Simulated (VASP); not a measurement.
A run of VASP 6.6.1 is set up as follows.

The input INCAR:

```
ALGO = Normal
EDIFF = 1E-7
ENCUT = 520
ISIF = 2
ISMEAR = 0
LASPH = True
LCHARG = True
LELF = True
LREAL = False
LVHAR = True
LWAVE = False
NBANDS = 28
NELM = 60
PREC = Accurate
SIGMA = 0.03
```

Contents of KPOINTS:

```
k-points
0
Gamma
  10 10 8
```

The input POSCAR:

```
SnO
1.0
    3.8020000000     -0.0190100000      0.0000000000
   -0.0190100000      3.8020000000      0.0000000000
    0.0000000000      0.0000000000      4.8360000000
Sn O
2 2
Direct
    0.0000000000      0.5000000000      0.2385000000
    0.5000000000      0.0000000000      0.7615000000
    0.0000000000      0.0000000000      0.0000000000
    0.5000000000      0.5000000000      0.0000000000
```

Potentials or basis: VASP PAW LDA potentials, release 64 (Sn_d, O).

The run is started by

```console
$ cat potpaw_LDA.64/Sn_d/POTCAR potpaw_LDA.64/O/POTCAR > POTCAR
$ mpirun -np 1 vasp_std > vasp.out
```

**Question.** What does it give for the largest force?

**Answer.** 0.152 eV/Å.

**Question.** Estimate the band gap on the k mesh.

**Answer.** 0.06 eV (least direct gap 1.92 eV).

**Question.** Estimate the pressure.

**Answer.** -2.5 GPa.

Forces on the atoms (eV/Å):
```
Sn   0.000  0.000 -0.152
Sn   0.000  0.000  0.152
O    0.000  0.000  0.000
O    0.000  0.000  0.000
```

Caveat: the cell differs from its parent crystal (strain -0.0100 x Voigt [0, 0, 0, 0, 0, 1]); semilocal functionals underestimate gaps, and a narrow one can read as zero; spin-orbit coupling is left out, which moves the levels of the heavy elements. A k mesh can miss the band edges.

The LDA single point behind this (4 atoms in its input) took 6.1 min on one MPI rank of Intel Xeon 8259CL. The host was shared, so the time is rough.
